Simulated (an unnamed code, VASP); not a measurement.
Two plane-wave programs on Si8N

```
Si N
1.0
     4.72183    2.72615    1.88746
    -4.72183    2.72615    1.88746
     0.00000   -5.45229    1.88746
Si N
8 1
Direct
  0.01980 0.71790 0.52168
  0.98020 0.28210 0.47832
  0.71400 0.71400 0.71400
  0.28210 0.47832 0.98020
  0.47832 0.98020 0.28210
  0.71790 0.52168 0.01980
  0.28600 0.28600 0.28600
  0.52168 0.01980 0.71790
  0.88457 0.35501 0.01980
```

Alike in both runs: task single point; functional PBE; k mesh 6 × 6 × 6; occupations gaussian, width 0.15 eV; no spin polarisation.

|  | VASP | unnamed code |
| --- | --- | --- |
| version | VASP 6.6.1 | unnamed code |
| potentials or method | VASP PAW PBE potentials, release 64 (Si, N) | scalar-relativistic, plane waves, PAW |
| plane-wave cutoff (eV) | 520 | 420 |
| valence electrons in the cell | 37 | 37 |

The unnamed code gave:

- gap on the k mesh at the Fermi level (eV): none
- pressure (GPa): 6.8
- traceless stress, the component that is largest in VASP (GPa): 7.82
- rms of the force components (eV/Å): 1.698

Which values does VASP return?

gap on the k mesh at the Fermi level (eV): none; pressure (GPa): 6.7; traceless stress, the component that is largest in VASP (GPa): 7.84; rms of the force components (eV/Å): 1.702.

Atom by atom the forces differ by 0.007 eV/Å (rms over components). A gap of «none» marks a metal or a gap that the smearing closes.

How long it took:

- unnamed code: 12 s of wall time on 4 threads of an Arm Neoverse V1, started by `dft run input.yaml --threads 4 --pin off --max-ram 8192MiB --backend cpu --events-out ev --progress --plain --runs-dir out`.

Each run was timed once on a shared host, so it is rough. A run may also have computed things that aren't shown. The unnamed code was a development build.
